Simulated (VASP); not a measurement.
Input of a VASP 6.6.1 run:

The input INCAR:

```
ALGO = Normal ; EDIFF = 1E-6
ENCUT = 500 ; GGA = PE
GGA_COMPAT = F ; ISIF = 2
ISMEAR = 0 ; LASPH = T
LCHARG = T ; LELF = T
LREAL = F ; LVHAR = T
LWAVE = F ; NBANDS = 36
NELM = 120 ; PREC = Accurate
SIGMA = 0.2
```

File KPOINTS:

```
k-points
0
Gamma
  7 7 2
```

The input POSCAR:

```
BiMo3
1.0
    2.8177970332      0.0000000000      0.0000000000
    0.0000000000      2.8177970332      0.0000000000
    0.0000000000      0.0000000000     10.7796246773
Bi Mo
1 3
Direct
    0.0000000000      0.0000000000      0.0000000000
    0.0000000000      0.0000000000      0.2804516297
    0.0000000000      0.0000000000      0.5000000000
    0.0000000000      0.0000000000      0.7195483703
```

Potentials or basis: VASP PAW PBE potentials, release 64 (Bi_d, Mo_sv).

The run is started by

```bash
$ cat potpaw_PBE.64/Bi_d/POTCAR potpaw_PBE.64/Mo_sv/POTCAR > POTCAR
$ mpirun -np 1 vasp_std > vasp.out
```

Problem. Predict the largest force.

Solution. 0.054 eV/Å.

Problem. Estimate the band gap on the k mesh.

Solution. Zero (an odd number of electrons rules out a gap without spin polarisation).

Problem. Predict the pressure.

Solution. 0.3 GPa.

Stress tensor (GPa, compression positive):
```
0.17 0.00 0.00
0.00 0.17 0.00
0.00 0.00 0.46
```

Caveat: spin-orbit coupling is left out, which moves the levels of the heavy elements.

Timing: the PBE single point behind this (4 atoms in its input) took 73 s on one MPI rank of Intel Xeon (Emerald Rapids). The host was shared with other jobs.
